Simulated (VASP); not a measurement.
# LaAl3N2 (P-1) in VASP: single point with PBE

Aim: the single point of LaAl3N2 with PBE.

Program: VASP 6.6.1. These are calculated values, not measurements. Logs are shortened: lines on timing, memory, paths and dates and some standing lists are left out, and cuts for length are marked.

### Step 1. The cell of the first run

The typed cell holds 6 atoms: a = 3.696 Å, b = 5.201 Å, c = 6.461 Å, α = 89.93°, β = 126.27°, γ = 90.07°.

The cell was generated, and may not be a known phase.

### Step 2. Single point, PBE

The input, INCAR:

```
ALGO = Normal ; EDIFF = 1E-6
ENCUT = 600 ; GGA = PE
GGA_COMPAT = False ; ISIF = 2
ISMEAR = 0 ; LASPH = True
LCHARG = False ; LMAXMIX = 6
LREAL = False ; LWAVE = False
NBANDS = 24 ; NELM = 200
PREC = Accurate ; SIGMA = 0.2
```

The input, KPOINTS:

```
k-points
0
Gamma
  5 3 3
```

The input, POSCAR:

```
LaAl3N2
1.0
    3.5967524670      0.2525825115     -0.8108860247
   -0.3097813730      5.1843814363      0.2694036310
   -2.5625655941     -0.4527678259      5.9136774241
La Al N
1 3 2
Direct
    0.5000000000      0.0000000000      0.5000000000
    1.1530718959      0.4997728919      0.7418541684
   -0.1530718959      0.5002271081      0.2581458316
    0.5000000000      0.0000000000      0.0000000000
    0.5000000000      0.5000000000      0.5000000000
    0.0000000000      0.0000000000      0.0000000000
```

Potentials or basis: VASP PAW PBE potentials, release 64 (La, Al, N).

Started as:

```console
$ cat potpaw_PBE.64/La/POTCAR potpaw_PBE.64/Al/POTCAR potpaw_PBE.64/N/POTCAR > POTCAR
$ mpirun -np 1 vasp_std > vasp.out
```

OUTCAR:

```text
EDIFF = 1E-6
   ENCUT = 600
   GGA = PE
   ISIF = 2
   ISMEAR = 0
   LASPH = True
   LREAL = False
   NELM = 200
   PREC = Accurate

 ion  position               nearest neighbor table
   1  0.500  0.000  0.500-   5 2.60   5 2.60   6 2.61   6 2.61   4 3.16   4 3.16   4 3.23   4 3.23
                             2 3.25   3 3.25   3 3.25   2 3.25
   2  0.153  0.500  0.742-   5 1.95   5 2.54   3 2.62   3 2.75   4 2.94   4 2.94   1 3.25   1 3.25

   3  0.847  0.500  0.258-   5 1.95   5 2.54   2 2.62   2 2.75   4 2.94   4 2.94   1 3.25   1 3.25

   4  0.500  0.000  0.000-   6 1.85   6 1.85   2 2.94   3 2.94   2 2.94   3 2.94   1 3.16   1 3.16
                             1 3.23   1 3.23
   5  0.500  0.500  0.500-   2 1.95   3 1.95   3 2.54   2 2.54   1 2.60   1 2.60
   6  0.000  0.000  0.000-   4 1.85   4 1.85   1 2.61   1 2.61

  LATTYP: Found a triclinic cell.
 ALAT       =     6.3763593943
 B/A-ratio  =     1.2999845264
 C/A-ratio  =     2.1417097477
 COS(alpha) =     0.0001152945
 COS(beta)  =     0.6131142329
 COS(gamma) =     0.7777941226

  Lattice vectors:

 A1 = (  -3.2869710940,  -5.4369639478,   0.5414823937)
 A2 = (  -2.2527842211,  -5.6371492622,   5.6442737931)
 A3 = (  -8.9520973068,  -5.2891758305,  -8.8532143804)

Analysis of symmetry for initial positions (statically):
=====================================================================
 Subroutine PRICEL returns:
 Original cell was already a primitive cell.

 Routine SETGRP: Setting up the symmetry group for a
 triclinic supercell.

 Subroutine GETGRP returns: Found  2 space group operations
 (whereof  2 operations were pure point group operations)
 out of a pool of  2 trial point group operations.

The static configuration has the point symmetry S_2 .

Analysis of symmetry for dynamics (positions and initial velocities):
=====================================================================
 Subroutine PRICEL returns:
 Original cell was already a primitive cell.

 Routine SETGRP: Setting up the symmetry group for a
 triclinic supercell.

 Subroutine GETGRP returns: Found  2 space group operations
 (whereof  2 operations were pure point group operations)
 out of a pool of  2 trial point group operations.

The dynamic configuration has the point symmetry S_2 .

 Subroutine INISYM returns: Found  2 space group operations
 (whereof  2 operations are pure point group operations),
 and found     1 'primitive' translations

----------------------------------------------------------------------------------------

                                     Primitive cell

  volume of cell :     100.1124

  direct lattice vectors                    reciprocal lattice vectors
     3.596752467  0.252582511 -0.810886025     0.307461712  0.011403007  0.134105001
    -0.309781373  5.184381436  0.269403631    -0.011252833  0.191705333  0.009801327
    -2.562565594 -0.452767826  5.913677424     0.042671918 -0.007169747  0.187041544

  length of vectors
     3.695668056  5.200610896  6.460907197     0.335629087  0.192285275  0.191981346

  position of ions in fractional coordinates (direct lattice)
     0.500000000  1.000000000  0.500000000
     0.153071896  0.499772892  0.741854168
     0.846928104  0.500227108  0.258145832
     0.500000000  0.000000000  0.000000000
     0.500000000  0.500000000  0.500000000
     0.000000000  0.000000000  0.000000000

  ion indices of the primitive-cell ions
   primitive index   ion index
                 1           1
                 2           2
                 3           3
                 4           4
                 5           5
                 6           6

----------------------------------------------------------------------------------------

 KPOINTS: k-points

Automatic generation of k-mesh.
 Grid dimensions read from file:
 generate k-points for:    5    3    3

 Generating k-lattice:

  Cartesian coordinates                     Fractional coordinates (reciprocal lattice)
     0.061492342  0.002280601  0.026821000     0.200000000 -0.000000000  0.000000000
    -0.003750944  0.063901778  0.003267109     0.000000000  0.333333333  0.000000000
     0.014223973 -0.002389916  0.062347181     0.000000000 -0.000000000  0.333333333

  Length of vectors
     0.067125817  0.064095092  0.063993782

  Shift w.r.t. Gamma in fractional coordinates (k-lattice)
     0.000000000  0.000000000  0.000000000

 Subroutine IBZKPT returns following result:
 ===========================================

 Found     23 irreducible k-points:

 Following reciprocal coordinates:
            Coordinates               Weight
  0.000000  0.000000  0.000000      1.000000
  0.200000 -0.000000 -0.000000      2.000000
  0.400000  0.000000  0.000000      2.000000
 -0.000000  0.333333  0.000000      2.000000
  0.200000  0.333333  0.000000      2.000000
  0.400000  0.333333  0.000000      2.000000
[... 15 lines left out ...]
 -0.400000 -0.333333  0.333333      2.000000
 -0.200000 -0.333333  0.333333      2.000000
   k-points           NKPTS =     23   k-points in BZ     NKDIM =     23   number of bands    NBANDS=     24
   number of dos      NEDOS =    301   number of ions     NIONS =      6
   total plane-waves  NPLWV =  68040
   dimension x,y,z NGX =    30 NGY =   42 NGZ =   54
   dimension x,y,z NGXF=    60 NGYF=   84 NGZF=  108
   ions per type =               1   3   2
   NGX,Y,Z   is equivalent  to a cutoff of  13.50, 13.43, 13.89 a.u.
   NGXF,Y,Z  is equivalent  to a cutoff of  26.99, 26.85, 27.79 a.u.
 SYSTEM =  unknown system
   PREC   = accura    normal or accurate (medium, high low for compatibility)
   ISTART =      0    job   : 0-new  1-cont  2-samecut
   ICHARG =      2    charge: 1-file 2-atom 10-const
   ISPIN  =      1    spin polarized calculation?
   LNONCOLLINEAR =      F non collinear calculations
   LSORBIT =      F    spin-orbit coupling
   LASPH  =      T    aspherical Exc in radial PAW
   ENCUT  =  600.0 eV  44.10 Ry    6.64 a.u.   7.38 10.39 12.90*2*pi/ulx,y,z
   NELM   =    200;   NELMIN=  2; NELMDL= -5     # of ELM steps
   EDIFF  = 0.1E-05   stopping-criterion for ELM
   LREAL  =      F    real-space projection
   EDIFFG = 0.1E-04   stopping-criterion for IOM
   NSW    =      0    number of steps for IOM
   IBRION =     -1    ionic relax: 0-MD 1-quasi-New 2-CG
   NFREE  =      0    steps in history (QN), initial steepest desc. (CG)
   ISIF   =      2    stress and relaxation
   ISYM   =      2    0-nonsym 1-usesym 2-fastsym
   POTIM  = 0.5000    time-step for ionic-motion
   TEBEG  =    0.0;   TEEND  =   0.0 temperature during run
   PSTRESS=    0.0 pullay stress
   NELECT =      30.0000    total number of electrons
   NUPDOWN=      -1.0000    fix difference up-down
   EMIN   =  10.00;   EMAX   =-10.00  energy-range for DOS
   EFERMI =   0.00;   METHOD = LEGACY
   ISMEAR =     0;   SIGMA  =   0.20  broadening in eV -4-tet -1-fermi 0-gaus
   EFERMI_NEDOS =   21; number of points for ismear=-14 and -15
   IALGO  =     38    algorithm
   IMIX   =      4    mixing-type and parameters
     AMIX     =   0.40;   BMIX     =  1.00
     AMIX_MAG =   1.60;   BMIX_MAG =  1.00
  volume/ion in A,a.u.               =      16.69       112.60
  Fermi-wavevector in a.u.,A,eV,Ry     =   1.095517  2.070228 16.329144  1.200158
  Thomas-Fermi vector in A             =   2.231842
   LORBIT       =      0    0 simple, 1 ext, 2 COOP (PROOUT), +10 PAW based schemes
   GGA     = PE    functional components
   LHFCALC =     F    Hartree Fock is set to
   AEXX    =    0.0000 exact exchange contribution
   IVDW    =     0    specifies the selected vdW correction
   LEPSILON=     F    determine dielectric tensor
   LRPA    =     F    only Hartree local field effects (RPA)
 non-spin polarized calculation
 Gauss-broadening in eV      SIGMA  =   0.20
  energy-cutoff  :      600.00
  volume of cell :      100.11
 maximum number of plane-waves:      3359
 NGX is ok and might be reduce to    30

 number of electron      30.0000001 magnetization

 Free energy of the ion-electron system (eV)
  ---------------------------------------------------
  ext. energy  EPLUGINS =         0.00000000
  ---------------------------------------------------
  free energy    TOTEN  =       -34.93544850 eV

  energy without entropy =      -34.89005518  energy(sigma->0) =      -34.91275184

 E-fermi :   7.1669     XC(G=0): -10.1385

 val. band max:        7.1424836357   @ k =   0.2000  -0.0000  -0.0000
 cond. band min:       7.2153565895   @ k =  -0.2000  -0.0000   0.3333
 fundamental gap:      0.0728729538
 Fermi energy:         7.1668676970

 k-point     1 :       0.0000    0.0000    0.0000
  band No.  band energies     occupation
      1     -24.4599      2.00000
      2      -8.5439      2.00000
      3      -8.5173      2.00000
      4      -7.9235      2.00000
      5      -7.6321      2.00000
      6      -6.9864      2.00000
[... 16 lines left out ...]
     23      10.7007      0.00000
     24      10.7650      0.00000

 k-point     2 :       0.2000   -0.0000   -0.0000
  band No.  band energies     occupation
      1     -24.4295      2.00000
      2      -8.8357      2.00000
      3      -8.4917      2.00000
      4      -8.2839      2.00000
      5      -7.4556      2.00000
      6      -6.2992      2.00000
[... 16 lines left out ...]
     23      10.6755      0.00000
     24      10.7557      0.00000

 k-point     3 :       0.4000    0.0000    0.0000
  band No.  band energies     occupation
      1     -24.3800      2.00000
      2      -9.0465      2.00000
      3      -8.7896      2.00000
      4      -8.4068      2.00000
      5      -7.2142      2.00000
      6      -5.4175      2.00000
[... 16 lines left out ...]
     23      10.6796      0.00000
     24      10.7547      0.00000
[... 487 lines left out ...]
 k-point    22 :      -0.4000   -0.3333    0.3333
  band No.  band energies     occupation
      1     -24.3799      2.00000
      2      -9.1631      2.00000
      3      -8.7996      2.00000
      4      -8.4124      2.00000
      5      -6.5266      2.00000
      6      -6.0470      2.00000
[... 16 lines left out ...]
     23      10.7036      0.00000
     24      10.7503      0.00000

 k-point    23 :      -0.2000   -0.3333    0.3333
  band No.  band energies     occupation
      1     -24.4271      2.00000
      2      -9.3130      2.00000
      3      -8.6402      2.00000
      4      -8.2756      2.00000
      5      -6.5789      2.00000
      6      -6.1916      2.00000
[... 16 lines left out ...]
     23      10.6597      0.00000
     24      10.7468      0.00000

------------------------ aborting loop because EDIFF is reached ----------------------------------------

  FORCE on cell =-STRESS in cart. coord.  units (eV):
  Direction    XX          YY          ZZ          XY          YZ          ZX
  --------------------------------------------------------------------------------------
  -------------------------------------------------------------------------------------
  Total       -0.0519447     -0.1132551     -0.0815112      0.0484593     -0.0015437     -0.0483516
  in kB       -0.8313119     -1.8125097     -1.3044869      0.7755312     -0.0247046     -0.7738077
  external PRESSURE =      -1.3161028 kB  Pullay stress =       0.0000000 kB

 VOLUME and BASIS-vectors are now :
 -----------------------------------------------------------------------------
  energy-cutoff  :      600.00
  volume of cell :      100.11
      direct lattice vectors                 reciprocal lattice vectors
     3.596752467  0.252582511 -0.810886025     0.307461712  0.011403007  0.134105001
    -0.309781373  5.184381436  0.269403631    -0.011252833  0.191705333  0.009801327
    -2.562565594 -0.452767826  5.913677424     0.042671918 -0.007169747  0.187041544

 POSITION                                       TOTAL-FORCE (eV/Angst)
 -----------------------------------------------------------------------------------
      0.51709     -0.10009      2.55140         0.000000     -0.000000      0.000000
     -1.50531      2.29379      4.39760        -0.006027      0.004706     -0.001911
      2.22971      2.69041      0.97459         0.006027     -0.004706      0.001911
      1.79838      0.12629     -0.40544         0.000000     -0.000000      0.000000
      0.36220      2.49210      2.68610        -0.000000     -0.000000      0.000000
      0.00000      0.00000      0.00000         0.000000     -0.000000      0.000000
 -----------------------------------------------------------------------------------
    total drift:                                0.000000      0.000000     -0.000000

  FREE ENERGIE OF THE ION-ELECTRON SYSTEM (eV)
  ---------------------------------------------------
  free  energy   TOTEN  =       -34.9354484971 eV

  energy  without entropy=      -34.8900551826  energy(sigma->0) =      -34.91275184
```

Wall time 81 s (1 thread of Intel Xeon 8481C, shared host); peak memory 0.3 GiB.

What came out:

```
Free energy            : -34.9354 eV
Pressure               : -0.1 GPa
Largest force          : 0.008 eV/Å
Band gap on the k mesh : zero (bands 15 and 16 overlap by 0.58 eV)
```

Forces on the atoms (eV/Å):
```
La   0.000  0.000  0.000
Al  -0.006  0.005 -0.002
Al   0.006 -0.005  0.002
Al   0.000  0.000  0.000
N    0.000  0.000  0.000
N    0.000  0.000  0.000
```

Caveat: the k points lie up to 0.40 Å⁻¹ apart, too coarse for converged energies and pressures of a metal; spin-orbit coupling is left out, which moves the levels of the heavy elements.

The gap in the log of VASP goes by the Fermi energy; the results here count the filled bands.